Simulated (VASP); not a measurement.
A run of VASP 6.6.1 is set up as follows.

Contents of INCAR:

```
PREC = Accurate
ENCUT = 500
EDIFF = 1E-6
ISMEAR = 0
SIGMA = 0.1
LREAL = False
LASPH = True
NELM = 200
ALGO = Normal
ISIF = 2
LWAVE = False
LCHARG = True
GGA = PE
LELF = True
LVHAR = True
NBANDS = 23
GGA_COMPAT = False
LMAXMIX = 6
```

File KPOINTS:

```
Automatic mesh
0
Gamma
  3 3 4
```

POSCAR

```
HoAlTe3
1.0
    6.1604034700      0.0000000000      0.0000000000
   -3.0802017400      5.3350659100      0.0000000000
    0.0000000000      0.0000000000      4.3396989900
Ho Al Te
1 1 3
Direct
    0.0000000000      0.0000000000      0.0000000000
    0.0000000000      0.0000000000      0.5000000000
    0.5000000000      0.0000000000      0.5000000000
    0.0000000000      0.5000000000      0.5000000000
    0.5000000000      0.5000000000      0.5000000000
```

Potentials or basis: VASP PAW PBE potentials, release 64 (Ho_3, Al, Te), 4f in core.

Command:

```sh
$ cat potpaw_PBE.64/Ho_3/POTCAR potpaw_PBE.64/Al/POTCAR potpaw_PBE.64/Te/POTCAR > POTCAR
$ mpirun -np 1 vasp_std > vasp.out
```

Problem. Estimate the band gap on the k mesh.

Solution. Zero (bands 15 and 16 overlap by 1.60 eV).

Problem. Estimate the pressure.

Solution. 14.5 GPa.

Stress tensor (GPa, compression positive):
```
 2.97  0.00  0.00
 0.00  2.97  0.00
 0.00  0.00 37.45
```

Caveat: the k points lie up to 0.39 Å⁻¹ apart, too coarse for converged energies and pressures of a metal; spin-orbit coupling is left out, which moves the levels of the heavy elements; the 4f electrons are frozen in the core, so they carry no moment and show no levels. Spin polarisation is off, so any magnetic state and its effect on volume and gap are missing.

Time and hardware: the PBE single point behind this (5 atoms in its input) took 25 s on one MPI rank of Intel Xeon 6975P-C (Granite Rapids). The host was shared with other jobs.
